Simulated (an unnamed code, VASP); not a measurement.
NaTaO in VASP and in the unnamed code

```
Na Ta O
1.0
     2.94438    0.00000    0.00000
    -1.47219    2.54990    0.00000
     0.00000    0.00000    5.89319
Na Ta O
1 1 1
Direct
  0.66667 0.33333 0.07246
  0.33333 0.66667 0.57856
  0.00000 0.00000 0.34898
```

Change from the starting cell: species swapped into the HfSeS type (P3m1, No. 156).

Alike in both runs: functional PBE; k mesh 7 × 7 × 4; occupations gaussian, width 0.2 eV; no spin polarisation.

The unnamed code relaxed the structure, and its values are those at the end. VASP's run is a single point on that final structure, the one shown.

|  | VASP | unnamed code |
| --- | --- | --- |
| version | VASP 6.6.1 | unnamed code |
| potentials or method | VASP PAW PBE potentials, release 64 (Na_pv, Ta_pv, O) | scalar-relativistic, plane waves, PAW |
| plane-wave cutoff (eV) | 600 | 420 |
| valence electrons in the cell | 24 | 28 |

VASP gave:

| Quantity | Value |
| --- | --- |
| gap on the k mesh at the Fermi level (eV) | 0.52 |
| least direct gap on the mesh (eV) | 0.99 |
| pressure (GPa) | 0.2 |
| rms of the force components (eV/Å) | 0.023 |

Task: Estimate the unnamed code's values.

Result: gap on the k mesh at the Fermi level (eV): 0.52; least direct gap on the mesh (eV): 0.99; pressure (GPa): 0.1; rms of the force components (eV/Å): 0.015.

VASP's potentials hold 24 valence electrons a cell and the unnamed code's 28, so a difference there can come from the potentials and not from the codes.

Spin-orbit coupling is off throughout.

Time and hardware:

- unnamed code: 33 s of wall time on 1 thread of an Arm Neoverse V1, started by `dft run input.yaml --threads 1 --pin off --max-ram 2560MiB --backend cpu --events-out ev --progress --plain --runs-dir out`.

Each time is that of a single run on a host shared with other jobs, which can slow it. The unnamed code's time covers its whole relaxation, of 11 steps. The unnamed code was a development build.
